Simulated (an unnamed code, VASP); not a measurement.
# SnTe in VASP and in the unnamed code

```
Te Sn
1.0
     0.00000    3.12970    3.12970
     3.12970    0.00000    3.12970
     3.12970    3.12970    0.00000
Te Sn
1 1
Direct
  0.50000 0.50000 0.50000
  0.00000 0.00000 0.00000
```

Alike in both runs: task single point; functional LDA; k mesh 7 × 7 × 7; occupations fermi-dirac, width 0.05 eV; no spin polarisation.

```csv
,VASP,unnamed code
version,VASP 6.6.1,unnamed code
potentials or method,"VASP PAW LDA potentials, release 64 (Te, Sn_d)",unnamed-code PAW
plane-wave cutoff (eV),520,420
valence electrons in the cell,20,30
```

VASP gave:

* pressure (GPa): -0.6

What did the unnamed code give for the same quantities?

Pressure (GPa): -0.7.

LDA's correlation is that of Perdew and Zunger in VASP and of Perdew and Wang (1992) in the unnamed code. VASP's potentials hold 20 valence electrons a cell and the unnamed code's 30, so a difference there can come from the potentials and not from the codes.

Spin-orbit coupling is off throughout.

How long it took:

- unnamed code: 1.6 s of wall time on 2 threads of an Arm Neoverse V1, started by `dft run input.yaml --threads 2 --pin off --max-ram 5632MiB --backend cpu --events-out ev --progress --plain --runs-dir out`.

Each run was timed once on a host shared with other jobs, which can slow it. A time includes anything else that the run computed. The unnamed code was a development build. These times show the scale of the cost.
